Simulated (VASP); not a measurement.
A run of VASP 6.6.1 is set up as follows.

The input INCAR:

```
SYSTEM = La
ALGO = Normal ; EDIFF = 1E-6
ENCUT = 520 ; GGA = CA
ISIF = 2 ; ISMEAR = -1
LASPH = .True. ; LCHARG = .False.
LREAL = .False. ; LWAVE = .False.
NBANDS = 12 ; NELM = 80
PREC = Accurate ; SIGMA = 0.08
```

Contents of KPOINTS:

```
k-points
0
Gamma
  13 13 13
  0 0 0
```

Contents of POSCAR:

```
La
1.0
    0.0000000000      2.6410547414      2.6410547414
    2.6410547414      0.0000000000      2.6410547414
    2.6410547414      2.6410547414      0.0000000000
La
1
Direct
    0.0000000000      0.0000000000      0.0000000000
```

Potentials or basis: VASP PAW LDA potentials, release 64 (La).

Launch:

```console
$ cat potpaw_LDA.64/La/POTCAR > POTCAR
$ mpirun -np 1 vasp_std > vasp.out
```

Task: What does it give for the pressure?

Result: -3.5 GPa.

Task: Predict the band gap on the k mesh.

Result: Zero (an odd number of electrons rules out a gap without spin polarisation).

Caveat: the cell stands under tension; spin-orbit coupling is left out, which moves the levels of the heavy elements.

Timing: the LDA single point behind this needed 26 s of wall time on one MPI rank of Intel Xeon Platinum 8124M (Skylake/Cascade Lake). The host was shared with other jobs.
